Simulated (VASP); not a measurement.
# ZnSnN2 (P1) in VASP: single point with PBE

Aim: the single point of ZnSnN2 with PBE.

Everything below comes from runs of VASP 6.6.1. Logs are shortened: lines on timing, memory, paths and dates and some standing lists are left out, and cuts for length are marked.

**1. The cell of the first run**

The typed cell holds 32 atoms: a = 6.413 Å, b = 6.413 Å, c = 8.628 Å, α = 90.00°, β = 90.00°, γ = 90.00°.

**2. Single point, PBE**

The input, INCAR:

```
SYSTEM = ZnSnN2
  PREC = Accurate
  ENCUT = 520
  EDIFF = 1E-6
  ISMEAR = -1
  SIGMA = 0.052
  LREAL = Auto
  LASPH = .TRUE.
  NELM = 80
  ALGO = Normal
  ISIF = 2
  LWAVE = .FALSE.
  LCHARG = .TRUE.
  GGA = PE
  LELF = .TRUE.
  LVHAR = .TRUE.
  NBANDS = 166
  LUSENCCL = .FALSE.
```

The input, KPOINTS:

```
Automatic mesh
0
G
  2 2 2
  0 0 0
```

The input, POSCAR:

```
ZnSnN2
1.0
    6.4131212297      0.0000000000      0.0000000000
    0.0000000000      6.4131212297      0.0000000000
    0.0000000000      0.0000000000      8.6284541642
Zn N Sn
8 16 8
Direct
    0.0040750828     -0.0051135787     -0.0007183210
    0.0075747827     -0.0109760907      0.5081124517
   -0.0004910246      0.5045457405     -0.0083407756
    0.0089463458      0.4855947500      0.5013564328
    0.4871579513      0.0219886690     -0.0049917400
    0.4914572619      0.0044486918      0.4851072881
    0.5127849423      0.5168667301      0.0097959609
    0.4807213040      0.4952806732      0.5039392824
   -0.0084829209     -0.0003611346      0.2477224726
    0.2373212583      0.2545674628     -0.0068129237
   -0.0155804009      0.0025329320      0.7492080130
    0.2131999304      0.2216303028      0.4851313944
   -0.0056822565      0.5033386840      0.2403141931
    0.2653325797      0.7315692051     -0.0040041935
   -0.0049350385      0.5003700827      0.7327325242
    0.2759766947      0.7290864826      0.4977368968
    0.4866436932     -0.0029536320      0.2435541709
    0.7471514772      0.2583851046     -0.0018025245
    0.4749306759      0.0052241333      0.7332872006
    0.7189346396      0.2961021524      0.4968546994
    0.5039611578      0.5105722912      0.2446886731
    0.7609193441      0.7645916589     -0.0038779832
    0.4963043557      0.5124877392      0.7503024153
    0.7582141091      0.7778012954      0.5044339249
    0.2628735587      0.2572644335      0.2504164661
    0.2399672398      0.2504402993      0.7460830037
    0.2527535255      0.7457992495      0.2520685581
    0.2572694233      0.7546802605      0.7479488072
    0.7480154870      0.2498476081      0.2554582731
    0.7330602107      0.2520426392      0.7490692860
    0.7568682746      0.7424102601      0.2557828967
    0.7539537811      0.7493845552      0.7592605669
```

Potentials or basis: VASP PAW PBE potentials, release 64 (Zn, N, Sn_d).

On the command line:

```sh
cat potpaw_PBE.64/Zn/POTCAR potpaw_PBE.64/N/POTCAR potpaw_PBE.64/Sn_d/POTCAR > POTCAR
mpirun -np 1 vasp_std > vasp.out
```

OUTCAR:

```text
SYSTEM = ZnSnN2
   PREC = Accurate
   ENCUT = 520
   EDIFF = 1E-6
   ISMEAR = -1
   LREAL = Auto
   LASPH = .TRUE.
   NELM = 80
   ISIF = 2
   GGA = PE

 ion  position               nearest neighbor table
   1  0.004  0.995  0.999-   9 2.15  22 2.15  11 2.16  10 2.24  18 2.36  14 2.38  32 3.06  28 3.12
                            26 3.12  27 3.14  31 3.17  29 3.20  25 3.21  30 3.23
   2  0.008  0.989  0.508-  12 2.00  11 2.09  24 2.10   9 2.25  16 2.40  28 3.02  26 3.04  32 3.12
                            27 3.13  31 3.13  30 3.20  29 3.21  25 3.25
   3  1.000  0.505  0.992-  13 2.15  10 2.21  15 2.23  14 2.24  18 2.26  22 2.26  32 2.99  26 3.09
                            28 3.12  30 3.15  31 3.15  27 3.17  25 3.22  29 3.23
   4  0.009  0.486  0.501-  15 2.00  12 2.15  20 2.22  13 2.26  16 2.32  26 2.99   8 3.03  25 3.08
                            29 3.10  31 3.13  27 3.14  30 3.15  28 3.17  32 3.24
   5  0.487  0.022  0.995-  17 2.15  10 2.19  18 2.25  19 2.26  14 2.34  22 2.41  30 3.03  25 3.03
                            26 3.05  28 3.11  29 3.16  32 3.18  27 3.21  31 3.36
   6  0.491  0.004  0.485-  17 2.08  19 2.14  16 2.25  24 2.25  12 2.26  20 2.37  25 2.98  29 3.02
                            27 3.02  31 3.10  28 3.16  30 3.18  26 3.19  32 3.33
   7  0.513  0.517  0.010-  21 2.03  14 2.10  18 2.24  23 2.24  22 2.25  31 3.01  32 3.05  27 3.05
                            25 3.11  29 3.11  30 3.15  28 3.18  26 3.34
   8  0.481  0.495  0.504-  20 1.99  16 1.99  23 2.13  21 2.24  25 3.01   4 3.03  26 3.04  28 3.04
                            27 3.07  30 3.09  29 3.16  31 3.20  32 3.25
   9  0.992  1.000  0.248-   1 2.15  31 2.23  29 2.24   2 2.25  27 2.34  25 2.40
  10  0.237  0.255  0.993-  26 2.13   5 2.19   3 2.21  25 2.23   1 2.24
  11  0.984  0.003  0.749-   2 2.09   1 2.16  32 2.20  30 2.27  26 2.28  28 2.36
  12  0.213  0.222  0.485-   2 2.00  25 2.06   4 2.15   6 2.26  26 2.27
  13  0.994  0.503  0.240-   3 2.15  31 2.17   4 2.26  29 2.27  27 2.27  25 2.34
  14  0.265  0.732  0.996-   7 2.10  28 2.15  27 2.21   3 2.24   5 2.34   1 2.38
  15  0.995  0.500  0.733-   4 2.00   3 2.23  32 2.23  26 2.25  30 2.32  28 2.35
  16  0.276  0.729  0.498-   8 1.99  27 2.13  28 2.17   6 2.25   4 2.32   2 2.40
  17  0.487  0.997  0.244-   6 2.08   5 2.15  25 2.20  27 2.20  29 2.33  31 2.38
  18  0.747  0.258  0.998-  30 2.15  29 2.22   7 2.24   5 2.25   3 2.26   1 2.36
  19  0.475  0.005  0.733-  28 2.13   6 2.14  26 2.18   5 2.26  30 2.29  32 2.44
  20  0.719  0.296  0.497-   8 1.99  29 2.11  30 2.20   4 2.22   6 2.37
  21  0.504  0.511  0.245-   7 2.03  31 2.20  27 2.21  25 2.24   8 2.24  29 2.29
  22  0.761  0.765  0.996-  32 2.05   1 2.15  31 2.25   7 2.25   3 2.26   5 2.41
  23  0.496  0.512  0.750-   8 2.13  28 2.18   7 2.24  32 2.25  30 2.26  26 2.35
  24  0.758  0.778  0.504-   2 2.10  31 2.16  32 2.21   6 2.25
  25  0.263  0.257  0.250-  12 2.06  17 2.20  10 2.23  21 2.24  13 2.34   9 2.40   6 2.98   8 3.01
                             5 3.03   4 3.08   7 3.11  29 3.11  27 3.13   1 3.21   3 3.22   2 3.25
  26  0.240  0.250  0.746-  10 2.13  19 2.18  15 2.25  12 2.27  11 2.28  23 2.35   4 2.99   8 3.04
                             2 3.04   5 3.05   3 3.09   1 3.12  30 3.16  28 3.18   6 3.19  28 3.24
  27  0.253  0.746  0.252-  16 2.13  17 2.20  21 2.21  14 2.21  13 2.27   9 2.34   6 3.02   7 3.05
                             8 3.07   2 3.13  25 3.13   1 3.14   4 3.14   3 3.17  31 3.18   5 3.21
  28  0.257  0.755  0.748-  19 2.13  14 2.15  16 2.17  23 2.18  15 2.35  11 2.36   2 3.02   8 3.04
                             5 3.11   1 3.12   3 3.12   6 3.16   4 3.17   7 3.18  26 3.18  32 3.19
  29  0.748  0.250  0.255-  20 2.11  18 2.22   9 2.24  13 2.27  21 2.29  17 2.33   6 3.02   4 3.10
                            25 3.11   7 3.11  31 3.16   5 3.16   8 3.16   1 3.20   2 3.21   3 3.23
  30  0.733  0.252  0.749-  18 2.15  20 2.20  23 2.26  11 2.27  19 2.29  15 2.32   5 3.03   8 3.09
                             3 3.15   7 3.15   4 3.15  26 3.16   6 3.18  32 3.19   2 3.20   1 3.23
  31  0.757  0.742  0.256-  24 2.16  13 2.17  21 2.20   9 2.23  22 2.25  17 2.38   7 3.01   6 3.10
                             4 3.13   2 3.13   3 3.15  29 3.16   1 3.17  27 3.18   8 3.20  27 3.23
  32  0.754  0.749  0.759-  22 2.05  11 2.20  24 2.21  15 2.23  23 2.25  19 2.44   3 2.99   7 3.05
                             1 3.06   2 3.12   5 3.18  28 3.19  30 3.19  30 3.23  28 3.23   4 3.24

  LATTYP: Found a simple tetragonal cell.
 ALAT       =     6.4131212297
 C/A-ratio  =     1.3454375576

  Lattice vectors:

 A1 = (   6.4131212297,   0.0000000000,   0.0000000000)
 A2 = (   0.0000000000,   6.4131212297,   0.0000000000)
 A3 = (   0.0000000000,   0.0000000000,   8.6284541642)

Analysis of symmetry for initial positions (statically):
=====================================================================
 Subroutine PRICEL returns:
 Original cell was already a primitive cell.

 Routine SETGRP: Setting up the symmetry group for a
 simple tetragonal supercell.

 Subroutine GETGRP returns: Found  1 space group operations
 (whereof  1 operations were pure point group operations)
 out of a pool of 16 trial point group operations.

The static configuration has the point symmetry C_1 .

Analysis of symmetry for dynamics (positions and initial velocities):
=====================================================================
 Subroutine PRICEL returns:
 Original cell was already a primitive cell.
[... 114 lines left out ...]

  Shift w.r.t. Gamma in fractional coordinates (k-lattice)
     0.000000000  0.000000000  0.000000000

 Subroutine IBZKPT returns following result:
 ===========================================

 Found      8 irreducible k-points:

 Following reciprocal coordinates:
            Coordinates               Weight
  0.000000  0.000000  0.000000      1.000000
  0.500000  0.000000  0.000000      1.000000
  0.000000  0.500000  0.000000      1.000000
  0.500000  0.500000  0.000000      1.000000
  0.000000  0.000000  0.500000      1.000000
  0.500000  0.000000  0.500000      1.000000
  0.000000  0.500000  0.500000      1.000000
  0.500000  0.500000  0.500000      1.000000
   k-points           NKPTS =      8   k-points in BZ     NKDIM =      8   number of bands    NBANDS=    166
   number of dos      NEDOS =    301   number of ions     NIONS =     32
   total plane-waves  NPLWV = 147456
   dimension x,y,z NGX =    48 NGY =   48 NGZ =   64
   dimension x,y,z NGXF=    96 NGYF=   96 NGZF=  128
   ions per type =               8  16   8
   NGX,Y,Z   is equivalent  to a cutoff of  12.44, 12.44, 12.33 a.u.
   NGXF,Y,Z  is equivalent  to a cutoff of  24.89, 24.89, 24.66 a.u.
 SYSTEM =  ZnSnN2
   PREC   = accura    normal or accurate (medium, high low for compatibility)
   ISTART =      0    job   : 0-new  1-cont  2-samecut
   ICHARG =      2    charge: 1-file 2-atom 10-const
   ISPIN  =      1    spin polarized calculation?
   LNONCOLLINEAR =      F non collinear calculations
   LSORBIT =      F    spin-orbit coupling
   LASPH  =      T    aspherical Exc in radial PAW
   ENCUT  =  520.0 eV  38.22 Ry    6.18 a.u.  11.92 11.92 16.04*2*pi/ulx,y,z
   NELM   =     80;   NELMIN=  2; NELMDL= -5     # of ELM steps
   EDIFF  = 0.1E-05   stopping-criterion for ELM
   LREAL  =      T    real-space projection
   EDIFFG = 0.1E-04   stopping-criterion for IOM
   NSW    =      0    number of steps for IOM
   IBRION =     -1    ionic relax: 0-MD 1-quasi-New 2-CG
   NFREE  =      0    steps in history (QN), initial steepest desc. (CG)
   ISIF   =      2    stress and relaxation
   ISYM   =      2    0-nonsym 1-usesym 2-fastsym
   POTIM  = 0.5000    time-step for ionic-motion
   TEBEG  =    0.0;   TEEND  =   0.0 temperature during run
   PSTRESS=    0.0 pullay stress
   NELECT =     288.0000    total number of electrons
   NUPDOWN=      -1.0000    fix difference up-down
   EMIN   =  10.00;   EMAX   =-10.00  energy-range for DOS
   EFERMI =   0.00;   METHOD = LEGACY
   ISMEAR =    -1;   SIGMA  =   0.05  broadening in eV -4-tet -1-fermi 0-gaus
   EFERMI_NEDOS =   21; number of points for ismear=-14 and -15
   IALGO  =     38    algorithm
   IMIX   =      4    mixing-type and parameters
     AMIX     =   0.40;   BMIX     =  1.00
     AMIX_MAG =   1.60;   BMIX_MAG =  1.00
  volume/ion in A,a.u.               =      11.09        74.84
  Fermi-wavevector in a.u.,A,eV,Ry     =   1.527033  2.885674 31.726461  2.331829
  Thomas-Fermi vector in A             =   2.634985
   LORBIT       =      0    0 simple, 1 ext, 2 COOP (PROOUT), +10 PAW based schemes
   GGA     = PE    functional components
[... 5 lines left out ...]
 non-spin polarized calculation
  energy-cutoff  :      520.00
  volume of cell :      354.87
 maximum number of plane-waves:      9600
 NGX is ok and might be reduce to    48
   NGX = 23   NGY = 23   NGZ = 33

 number of electron     288.0000010 magnetization

 Free energy of the ion-electron system (eV)
  ---------------------------------------------------
  ext. energy  EPLUGINS =         0.00000000
  ---------------------------------------------------
  free energy    TOTEN  =      -158.52245917 eV

  energy without entropy =     -158.47660644  energy(sigma->0) =     -158.49953280

 E-fermi :   8.4590     XC(G=0): -12.4018

 val. band max:        8.4145867514   @ k =   0.0000   0.0000   0.0000
 cond. band min:       8.4672762846   @ k =   0.0000   0.0000   0.0000
 fundamental gap:      0.0526895333
 Fermi energy:         8.4590411337

 k-point     1 :       0.0000    0.0000    0.0000
  band No.  band energies     occupation
      1     -14.0359      2.00000
      2     -14.0127      2.00000
      3     -13.8861      2.00000
      4     -13.8616      2.00000
      5     -13.8229      2.00000
      6     -13.8063      2.00000
[... 1261 lines left out ...]
    155      13.2385      0.00000
    156      13.3466      0.00000
 [bands above 156 left out]

------------------------ aborting loop because EDIFF is reached ----------------------------------------

  FORCE on cell =-STRESS in cart. coord.  units (eV):
  Direction    XX          YY          ZZ          XY          YZ          ZX
  --------------------------------------------------------------------------------------
  -------------------------------------------------------------------------------------
  Total       20.9490362     21.3082102     22.4120150     -1.0294971      0.4484265      0.1100557
  in kB       94.5807455     96.2023449    101.1858051     -4.6479752      2.0245565      0.4968796
  external PRESSURE =      97.3229652 kB  Pullay stress =       0.0000000 kB

 VOLUME and BASIS-vectors are now :
 -----------------------------------------------------------------------------
  energy-cutoff  :      520.00
  volume of cell :      354.87
      direct lattice vectors                 reciprocal lattice vectors
     6.413121230  0.000000000  0.000000000     0.155930313  0.000000000  0.000000000
     0.000000000  6.413121230  0.000000000     0.000000000  0.155930313  0.000000000
     0.000000000  0.000000000  8.628454164     0.000000000  0.000000000  0.115895615

 POSITION                                       TOTAL-FORCE (eV/Angst)
 -----------------------------------------------------------------------------------
      0.02613      6.38033      8.62226        -0.097942      0.463793      0.336448
      0.04858      6.34273      4.38422        -0.719342     -0.541349     -0.791691
      6.40997      3.23571      8.55649         0.210226     -0.287970      0.350701
      0.05737      3.11418      4.32593        -0.635515      0.408194     -0.680949
      3.12420      0.14102      8.58538         0.266151     -0.330672      0.214014
      3.15177      0.02853      4.18573         0.576253     -0.461342      0.959716
[... 24 lines left out ...]
      4.85389      4.76117      2.20701         0.116832      1.053396      0.038857
      4.83520      4.80589      6.55125        -0.417076     -0.016979     -1.915181
 -----------------------------------------------------------------------------------
    total drift:                                0.008065      0.010301      0.015984

  FREE ENERGIE OF THE ION-ELECTRON SYSTEM (eV)
  ---------------------------------------------------
  free  energy   TOTEN  =      -158.5224591736 eV

  energy  without entropy=     -158.4766064353  energy(sigma->0) =     -158.49953280
```

Run time: 90 s. Hardware: 1 × NVIDIA H100 80GB with 1 thread of AMD EPYC 7R13 (Zen 3), shared host; peak memory 1.6 GiB.

What came out:

```
Free energy            : -158.5225 eV
Pressure               : 9.7 GPa
Largest force          : 2.227 eV/Å
Band gap on the k mesh : 0.05 eV
```

Forces on the atoms (eV/Å):
```
Zn  -0.098  0.464  0.336
Zn  -0.719 -0.541 -0.792
Zn   0.210 -0.288  0.351
Zn  -0.636  0.408 -0.681
Zn   0.266 -0.331  0.214
Zn   0.576 -0.461  0.960
Zn  -0.150 -0.336 -1.186
Zn   0.757  0.376  0.025
N    0.107 -0.130 -0.187
N    0.029 -0.647  0.659
N    0.513  0.241  0.171
N    0.516  0.548  1.362
N    0.423 -0.199  0.495
N   -0.332  0.618  0.214
N    0.204 -0.026  0.992
N   -0.779  0.065 -0.063
N    0.553  0.408 -0.104
N   -0.522  0.205  0.072
N    0.868  0.591  0.539
N   -0.074 -0.644  0.276
N   -0.321 -0.587  0.229
N   -0.008 -0.096  0.812
N    0.042 -0.721  0.290
N    0.343  0.544 -0.190
Sn  -1.447 -0.486 -1.621
Sn  -0.108  0.405  0.242
Sn  -0.731  0.699 -0.743
Sn  -0.594 -0.536  0.212
Sn   0.981 -0.556 -0.719
Sn   0.430 -0.024 -0.289
Sn   0.117  1.053  0.039
Sn  -0.417 -0.017 -1.915
```

Levels at points of the mesh, in eV from the valence-band top:
```csv
k point,band 140,band 141,band 142,band 143,band 144,band 145,band 146,band 147,band 148,band 149
"(0.00, 0.00, 0.00)",-1.09,-0.46,-0.34,-0.02,0.00,0.05,0.07,1.65,1.70,1.96
"(0.50, 0.00, 0.00)",-0.79,-0.69,-0.61,-0.49,-0.42,0.78,0.86,1.04,1.10,2.59
"(0.00, 0.50, 0.00)",-0.78,-0.72,-0.61,-0.49,-0.40,0.73,0.89,1.01,1.07,2.61
"(0.50, 0.50, 0.00)",-1.53,-0.22,-0.17,-0.12,-0.03,1.84,1.86,2.09,2.13,3.62
"(0.00, 0.00, 0.50)",-1.23,-0.56,-0.24,-0.23,-0.13,0.42,0.51,0.65,0.74,2.81
"(0.50, 0.00, 0.50)",-0.94,-0.70,-0.66,-0.58,-0.58,1.29,1.34,1.48,1.59,1.68
"(0.00, 0.50, 0.50)",-0.92,-0.79,-0.68,-0.60,-0.57,1.28,1.33,1.52,1.60,1.65
"(0.50, 0.50, 0.50)",-1.14,-1.07,-1.04,-0.99,-0.93,2.54,2.54,2.65,2.71,2.79
```

Caveat: the k points lie up to 0.49 Å⁻¹ apart; the atoms stand as in a frame of molecular dynamics; semilocal functionals underestimate gaps, and a narrow one can read as zero; spin-orbit coupling is left out, which moves the levels of the heavy elements; forces of over 1 eV/Å act on the atoms, so gaps and moduli don't describe the material at rest. A k mesh can miss the band edges.
